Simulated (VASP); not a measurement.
Runs of VASP 6.6.1 on GaAs. It takes space group F-43m (No. 216, cubic). Conventional cell: a = 5.666 Å, b = 5.666 Å, c = 5.666 Å, α = 90.00°, β = 90.00°, γ = 90.00°. Ga (site symmetry -43m) has 4 As at 2.45 Å within 3.2 Å. As (site symmetry -43m) has 4 Ga at 2.45 Å within 3.2 Å. 

```csv
level,k mesh,cutoff (eV),grid for exact exchange (PRECFOCK),share of exact exchange,screening parameter,gap on the mesh (eV),pressure (GPa)
PBE,8 × 8 × 8,500,-,-,-,0.47,2.9
r2SCAN,4 × 4 × 4,550,-,-,-,0.94,(a)
HSE06,4 × 4 × 4,400,Normal,0.25,0.2079 1/Å,1.41,0.5
PBE,6 × 6 × 6,500,-,-,-,0.47,2.9
```

Alike in all rows: task single point; potentials or basis VASP PAW PBE potentials, release 64 (Ga_d, As); no spin polarisation; cell as given; smearing gaussian 0.01 eV.

Question: Fill in the values left out.

Answer: (a) 0.4.

Caveats: some runs use coarse meshes; semilocal functionals underestimate gaps, and a narrow one can read as zero (at least some runs); the PAW data sets were made with another functional, which shifts forces and pressure a little (at least some runs).

A k mesh can miss the band edges, and the runs leave out spin-orbit coupling on As, Ga.

Wall times with 2 atoms in the input: PBE single point (2 runs), 17 to 23 s each on one MPI rank of Intel Xeon (Emerald Rapids); r2SCAN single point, 54 s on one MPI rank of Intel Xeon 8481C; HSE06 single point, 2.3 min on one MPI rank of Intel Xeon 8481C. The times give a sense of scale, and aren't a controlled comparison. The hosts were shared with other jobs, which can slow a run.
